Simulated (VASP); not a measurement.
# LiY3 (Fm-3m) in VASP: single point with PBEsol

Aim: the single point of LiY3 with PBEsol.

Program: VASP 6.6.1. These are calculated values, not measurements. Logs are shortened: lines on timing, memory, paths and dates and some standing lists are left out, and cuts for length are marked.

## (1) The cell of the first run

Symmetry: Fm-3m, No. 225, cubic system. Conventional cell: a = 7.800 Å, b = 7.800 Å, c = 7.800 Å, α = 90.00°, β = 90.00°, γ = 90.00°. Within 4.4 Å of Li (site symmetry m-3m) lie 14 Y at 3.38 to 3.90 Å. Y (site symmetry -43m) has 4 Li at 3.38 Å and 10 Y at 3.38 to 3.90 Å within 4.4 Å. Y (site symmetry m-3m) has 8 Y at 3.38 Å and 6 Li at 3.90 Å within 4.4 Å.

## (2) Single point, PBEsol

File INCAR:

```
PREC     = Accurate       # precision mode
ENCUT    = 750            # plane-wave cutoff, eV
EDIFF    = 1E-6           # SCF threshold, eV
ISMEAR   = -1             # smearing method
SIGMA    = 0.1            # smearing width, eV
LREAL    = False          # projectors in reciprocal space
LASPH    = True           # aspherical terms in the spheres
NELM     = 120            # most SCF steps
ALGO     = Normal         # electronic algorithm
ISIF     = 2              # what is computed and relaxed
LWAVE    = False          # write WAVECAR
LCHARG   = True           # write CHGCAR
GGA      = PS             # functional
LELF     = True           # ELF
LVHAR    = True         
NBANDS   = 26             # bands
GGA_COMPAT= False
```

File KPOINTS:

```
Automatic mesh
0
Gamma
  6 6 6
```

File POSCAR:

```
LiY3
1.0
    0.0000000000      3.8998520000      3.8998520000
    3.8998520000      0.0000000000      3.8998520000
    3.8998520000      3.8998520000      0.0000000000
Li Y
1 3
Direct
    0.0000000000      0.0000000000      0.0000000000
    0.2500000000      0.2500000000      0.2500000000
    0.7500000000      0.7500000000      0.7500000000
    0.5000000000      0.5000000000      0.5000000000
```

Potentials or basis: VASP PAW PBE potentials, release 64 (Li_sv, Y_sv).

Run with:

```bash
$ cat potpaw_PBE.64/Li_sv/POTCAR potpaw_PBE.64/Y_sv/POTCAR > POTCAR
$ mpirun -np 1 vasp_std > vasp.out
```

OUTCAR:

```text
PREC = Accurate
   ENCUT = 750
   EDIFF = 1E-6
   ISMEAR = -1
   LREAL = False
   LASPH = True
   NELM = 120
   ISIF = 2
   GGA = PS

 ion  position               nearest neighbor table
   1  0.000  0.000  0.000-   2 3.38   3 3.38   3 3.38   3 3.38   3 3.38   2 3.38   2 3.38   2 3.38

   2  0.250  0.250  0.250-   1 3.38   4 3.38   1 3.38   1 3.38   1 3.38   4 3.38   4 3.38   4 3.38
                             3 3.90   3 3.90   3 3.90   3 3.90   3 3.90   3 3.90
   3  0.750  0.750  0.750-   1 3.38   4 3.38   4 3.38   4 3.38   4 3.38   1 3.38   1 3.38   1 3.38
                             2 3.90   2 3.90   2 3.90   2 3.90   2 3.90   2 3.90
   4  0.500  0.500  0.500-   2 3.38   3 3.38   2 3.38   2 3.38   2 3.38   3 3.38   3 3.38   3 3.38

  LATTYP: Found a face centered cubic cell.
 ALAT       =     7.7997040000

  Lattice vectors:

 A1 = (   0.0000000000,   3.8998520000,   3.8998520000)
 A2 = (   3.8998520000,   0.0000000000,   3.8998520000)
 A3 = (   3.8998520000,   3.8998520000,   0.0000000000)

Analysis of symmetry for initial positions (statically):
=====================================================================
 Subroutine PRICEL returns:
 Original cell was already a primitive cell.

 Routine SETGRP: Setting up the symmetry group for a
 face centered cubic supercell.

 Subroutine GETGRP returns: Found 48 space group operations
 (whereof 48 operations were pure point group operations)
 out of a pool of 48 trial point group operations.

The static configuration has the point symmetry O_h .

Analysis of symmetry for dynamics (positions and initial velocities):
=====================================================================
 Subroutine PRICEL returns:
 Original cell was already a primitive cell.

 Routine SETGRP: Setting up the symmetry group for a
 face centered cubic supercell.

 Subroutine GETGRP returns: Found 48 space group operations
 (whereof 48 operations were pure point group operations)
 out of a pool of 48 trial point group operations.

The dynamic configuration has the point symmetry O_h .

 Subroutine INISYM returns: Found 48 space group operations
 (whereof 48 operations are pure point group operations),
 and found     1 'primitive' translations

----------------------------------------------------------------------------------------

                                     Primitive cell
[... 83 lines left out ...]
   LASPH  =      T    aspherical Exc in radial PAW
   ENCUT  =  750.0 eV  55.12 Ry    7.42 a.u.  12.32 12.32 12.32*2*pi/ulx,y,z
   NELM   =    120;   NELMIN=  2; NELMDL= -5     # of ELM steps
   EDIFF  = 0.1E-05   stopping-criterion for ELM
   LREAL  =      F    real-space projection
   EDIFFG = 0.1E-04   stopping-criterion for IOM
   NSW    =      0    number of steps for IOM
   IBRION =     -1    ionic relax: 0-MD 1-quasi-New 2-CG
   NFREE  =      0    steps in history (QN), initial steepest desc. (CG)
   ISIF   =      2    stress and relaxation
   ISYM   =      2    0-nonsym 1-usesym 2-fastsym
   POTIM  = 0.5000    time-step for ionic-motion
   TEBEG  =    0.0;   TEEND  =   0.0 temperature during run
   PSTRESS=    0.0 pullay stress
   NELECT =      36.0000    total number of electrons
   NUPDOWN=      -1.0000    fix difference up-down
   EMIN   =  10.00;   EMAX   =-10.00  energy-range for DOS
   EFERMI =   0.00;   METHOD = LEGACY
   ISMEAR =    -1;   SIGMA  =   0.10  broadening in eV -4-tet -1-fermi 0-gaus
   EFERMI_NEDOS =   21; number of points for ismear=-14 and -15
   IALGO  =     38    algorithm
   IMIX   =      4    mixing-type and parameters
     AMIX     =   0.40;   BMIX     =  1.00
     AMIX_MAG =   1.60;   BMIX_MAG =  1.00
  volume/ion in A,a.u.               =      29.66       200.13
  Fermi-wavevector in a.u.,A,eV,Ry     =   1.100147  2.078977 16.467462  1.210324
  Thomas-Fermi vector in A             =   2.236554
   LORBIT       =      0    0 simple, 1 ext, 2 COOP (PROOUT), +10 PAW based schemes
   GGA     = PS    functional components
   LHFCALC =     F    Hartree Fock is set to
   AEXX    =    0.0000 exact exchange contribution
   IVDW    =     0    specifies the selected vdW correction
   LEPSILON=     F    determine dielectric tensor
   LRPA    =     F    only Hartree local field effects (RPA)
 non-spin polarized calculation
  energy-cutoff  :      750.00
  volume of cell :      118.62
 maximum number of plane-waves:      5577
 NGX is ok and might be reduce to    50

 number of electron      35.9999999 magnetization

 Free energy of the ion-electron system (eV)
  ---------------------------------------------------
  ext. energy  EPLUGINS =         0.00000000
  ---------------------------------------------------
  free energy    TOTEN  =       -21.70184945 eV

  energy without entropy =      -21.53774309  energy(sigma->0) =      -21.61979627

 E-fermi :   2.4976     XC(G=0):  -9.1207

 val. band max:        2.4750667162   @ k =   0.5000   0.0000   0.0000
 cond. band min:       2.5055856499   @ k =   0.1667   0.1667   0.0000
 fundamental gap:      0.0305189337
 Fermi energy:         2.4975558918

 k-point     1 :       0.0000    0.0000    0.0000
  band No.  band energies     occupation
      1     -42.4878      2.00000
      2     -40.3469      2.00000
      3     -40.3062      2.00000
      4     -40.1217      2.00000
      5     -20.4132      2.00000
      6     -20.4132      2.00000
[... 453 lines left out ...]
     25       5.3667      0.00000
     26       5.3731      0.00000

------------------------ aborting loop because EDIFF is reached ----------------------------------------

  FORCE on cell =-STRESS in cart. coord.  units (eV):
  Direction    XX          YY          ZZ          XY          YZ          ZX
  --------------------------------------------------------------------------------------
  -------------------------------------------------------------------------------------
  Total       -1.1181753     -1.1181753     -1.1181753      0.0000000      0.0000000     -0.0000000
  in kB      -15.1024043    -15.1024043    -15.1024043      0.0000000      0.0000000     -0.0000000
  external PRESSURE =     -15.1024043 kB  Pullay stress =       0.0000000 kB

 VOLUME and BASIS-vectors are now :
 -----------------------------------------------------------------------------
  energy-cutoff  :      750.00
  volume of cell :      118.62
      direct lattice vectors                 reciprocal lattice vectors
     0.000000000  3.899852000  3.899852000    -0.128209994  0.128209994  0.128209994
     3.899852000  0.000000000  3.899852000     0.128209994 -0.128209994  0.128209994
     3.899852000  3.899852000  0.000000000     0.128209994  0.128209994 -0.128209994

 POSITION                                       TOTAL-FORCE (eV/Angst)
 -----------------------------------------------------------------------------------
      0.00000      0.00000      0.00000         0.000000      0.000000     -0.000000
      1.94993      1.94993      1.94993         0.000000      0.000000     -0.000000
      5.84978      5.84978      5.84978        -0.000000     -0.000000      0.000000
      3.89985      3.89985      3.89985         0.000000      0.000000     -0.000000
 -----------------------------------------------------------------------------------
    total drift:                               -0.000000      0.000000      0.000000

  FREE ENERGIE OF THE ION-ELECTRON SYSTEM (eV)
  ---------------------------------------------------
  free  energy   TOTEN  =       -21.7018494481 eV

  energy  without entropy=      -21.5377430917  energy(sigma->0) =      -21.61979627
```

stdout:

```text
POSCAR found type information on POSCAR LiY
 POSCAR found :  2 types and       4 ions
 scaLAPACK will be used
 -----------------------------------------------------------------------------
|                                                                             |
|                                                                             |
|     You enforced a specific xc type in the INCAR file but a different       |
|     I HOPE YOU KNOW WHAT YOU ARE DOING!                                     |
|                                                                             |
 -----------------------------------------------------------------------------

 LDA part: xc-table for (Slater+PW92), standard interpolation
 POSCAR, INCAR and KPOINTS ok, starting setup
 FFT: planning ... GRIDC
 FFT: planning ... GRID_SOFT
 FFT: planning ... GRID
 WAVECAR not read
 entering main loop
```

Run time: 3 min. Hardware: 1 thread of Intel Xeon 8481C, shared host; peak memory 0.4 GiB.

What came out:

```
Free energy            : -21.7018 eV
Pressure               : -1.5 GPa
Band gap on the k mesh : zero (bands 18 and 19 overlap by 0.83 eV)
```

Caveat: the PAW data sets were made with another functional, which shifts forces and pressure a little.

The gap in the log of VASP goes by the Fermi energy; the results here count the filled bands.